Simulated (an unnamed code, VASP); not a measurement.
**Ru: VASP beside the unnamed code**

File POSCAR:

```
Ru
1.0
    2.7272635589      0.0000000000      0.0000000000
   -1.3636317795      2.3618795249      0.0000000000
    0.0000000000      0.0000000000      8.7536010728
Ru
4
Direct
    0.0000000000      0.0000000000      0.0000000000
    0.0000000000      0.0000000000      0.5000000000
    0.3333333333      0.6666666667      0.2500000000
    0.6666666667      0.3333333333      0.7500000000
```

The input INCAR.step1:

```
SYSTEM = Ru
ALGO = Normal
EDIFF = 1E-5
ENCUT = 620
GGA = PE
GGA_COMPAT = .FALSE.
ISMEAR = -1
LASPH = .TRUE.
LCHARG = .FALSE.
LREAL = .FALSE.
LWAVE = .TRUE.
NBANDS = 40
NELM = 120
PREC = Accurate
SIGMA = 0.1
```

The input INCAR.step2:

```
SYSTEM = Ru
ALGO = Normal
EDIFF = 1E-6
ENCUT = 620
GGA_COMPAT = .FALSE.
ISIF = 2
ISMEAR = -1
ISTART = 1
LASPH = .TRUE.
LCHARG = .TRUE.
LELF = .TRUE.
LMIXTAU = .TRUE.
LREAL = .FALSE.
LVHAR = .TRUE.
LWAVE = .FALSE.
METAGGA = R2SCAN
NBANDS = 40
NELM = 120
PREC = Accurate
SIGMA = 0.1
```

The input KPOINTS:

```
k-points
0
G
  15 15 4
  0 0 0
```

Input for the unnamed code:

```yaml
crystal:
  lattice:
    - [2.7272635589, 0.0, 0.0]
    - [-1.3636317795, 2.3618795249, 0.0]
    - [0.0, 0.0, 8.7536010728]
  atoms:
    - { symbol: Ru, position: [0.0, 0.0, 0.0] }
    - { symbol: Ru, position: [0.0, 0.0, 0.5] }
    - { symbol: Ru, position: [0.3333333333, 0.6666666667, 0.25] }
    - { symbol: Ru, position: [0.6666666667, 0.3333333333, 0.75] }
hamiltonian:
  xc: r2scan
  pseudopotentials:
    kind: paw
    paw:
      Ru: "pseudopotentials/Ru.paw"
basis:
  ecutwfc: 500
  fft_grid_basis: typed
kpoints:
  mp_grid: { grid: [15, 15, 4], shift: [0, 0, 0] }
magnetization:
  spin_polarized: false
scf:
  occupations: { method: fermi_dirac, width: 0.1 }
  lower_state_search: "off"
output:
  stress: true
```

Alike in both runs: task single point; functional r2SCAN; k mesh 15 × 15 × 4; occupations fermi-dirac, width 0.1 eV; no spin polarisation.

|  | VASP | unnamed code |
| --- | --- | --- |
| version | VASP 6.6.1 | unnamed code |
| potentials or method | VASP PAW PBE potentials, release 64 (Ru_sv) | plane waves (500 eV) with PAW, scalar-relativistic |
| plane-wave cutoff (eV) | 620 | 500 |
| valence electrons in the cell | 64 | 64 |

|  | VASP | unnamed code | unnamed code less VASP |
| --- | --- | --- | --- |
| pressure (GPa) | -11.9 | -12.0 | -0.08 |
| traceless stress, the component that is largest in VASP (GPa) | 0.48 | 0.49 | +0.004 |

VASP's potentials were made for PBE, not for r2SCAN.

Cost of the runs:

|  | VASP | unnamed code |
| --- | --- | --- |
| wall time | not given | 21 s |
| run on | 1 core | 1 thread |
| processor | Intel Xeon Platinum 8259CL (Skylake/Cascade Lake) | Intel Xeon Platinum 8259CL (Skylake/Cascade Lake) |
| launch command | `mpirun -np 1 vasp_std > vasp.out` | `dft run input.yaml --threads 1 --pin off --max-ram 3584MiB --backend cpu --events-out ev --progress --plain --runs-dir out` |

Each time is that of a single run on a host shared with other jobs, which can slow it. A run may also have computed things that aren't shown. The unnamed code was a development build. These times show the scale of the cost.
